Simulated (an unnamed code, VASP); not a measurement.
## KScSe2 in VASP and in the unnamed code

The input POSCAR:

```
KScSe2
1.0
    3.9139063217      0.0000000000      0.0000000000
    0.0000000000      5.9063113750      0.0000000000
    0.0000000000      0.0000000000      9.0996375795
K Se Sc
2 4 2
Direct
    0.0000000000      0.0000000000      0.8926096297
    0.5000000000      0.5000000000      0.1073903703
    0.0000000000      0.5000000000      0.8100139948
    0.5000000000      0.0000000000      0.1899860052
    0.0000000000      0.5000000000      0.4053039031
    0.5000000000      0.0000000000      0.5946960969
    0.0000000000      0.0000000000      0.3864271808
    0.5000000000      0.5000000000      0.6135728192
```

INCAR.step1

```
PREC = Accurate
ENCUT = 520
ISMEAR = 0
SIGMA = 0.01
LREAL = F
LASPH = T
NELM = 80
NBANDS = 42
GGA = PE
ALGO = Normal
EDIFF = 1E-4
LWAVE = T
LCHARG = F
```

INCAR.step2

```
PREC = Accurate
ENCUT = 520
EDIFF = 1E-6
ISMEAR = 0
SIGMA = 0.01
LREAL = F
LASPH = T
NELM = 80
ALGO = Normal
ISIF = 2
LWAVE = F
LCHARG = T
METAGGA = R2SCAN
LMIXTAU = T
LELF = T
LVHAR = T
NBANDS = 42
ISTART = 1
```

The input KPOINTS:

```
regular mesh
0
Gamma
  6 4 2
```

Input for the unnamed code:

```yaml
crystal:
  lattice:
    - [3.9139063217, 0.0, 0.0]
    - [0.0, 5.906311375, 0.0]
    - [0.0, 0.0, 9.0996375795]
  atoms:
    - { symbol: K, position: [0.0, 0.0, 0.8926096297] }
    - { symbol: Se, position: [0.0, 0.5, 0.8100139948] }
    - { symbol: K, position: [0.5, 0.5, 0.1073903703] }
    - { symbol: Se, position: [0.5, 0.0, 0.1899860052] }
    - { symbol: Sc, position: [0.0, 0.0, 0.3864271808] }
    - { symbol: Se, position: [0.0, 0.5, 0.4053039031] }
    - { symbol: Sc, position: [0.5, 0.5, 0.6135728192] }
    - { symbol: Se, position: [0.5, 0.0, 0.5946960969] }
kpoints:
  mp_grid: { grid: [6, 4, 2] }
hamiltonian:
  xc: r2scan
scf:
  occupations: { method: fixed }
  n_extra_bands: 6
output:
  forces: true
  stress: true
  eigenvalues: true
```

Alike in both runs: task single point; functional r2SCAN; k mesh 6 × 4 × 2; no spin polarisation.

|  | VASP | unnamed code |
| --- | --- | --- |
| version | VASP 6.6.1 | unnamed code |
| potentials or method | VASP PAW PBE potentials, release 64 (K_sv, Se, Sc_sv) | plane waves, PAW |
| plane-wave cutoff (eV) | 520 | 500 |
| occupations | gaussian, width 0.01 eV | fixed |
| valence electrons in the cell | 64 | 104 |

The unnamed code gave:

* gap on the k mesh at the Fermi level (eV): 1.70
* pressure (GPa): 0.0
* rms of the force components (eV/Å): 0.000

Estimate VASP's values.

gap on the k mesh at the Fermi level (eV): 1.70; pressure (GPa): 0.2; rms of the force components (eV/Å): 0.010.

VASP's potentials were made for PBE, not for r2SCAN. VASP's potentials hold 64 valence electrons a cell and the unnamed code's 104, so a difference there can come from the potentials and not from the codes.

Cost of the runs:

|  | VASP | unnamed code |
| --- | --- | --- |
| wall time | not given | 21 s |
| run on | 1 core | 2 threads |
| processor | Intel Xeon 8259CL | Arm Neoverse V2 |
| launch command | `mpirun -np 1 vasp_std > vasp.out` | `dft run input.yaml --threads 2 --pin off --max-ram 3686MiB --backend cpu --events-out ev --progress --plain --runs-dir out` |

Each run was timed once on a shared host, so it is rough. A run may also have computed things that aren't shown. The unnamed code was a development build.
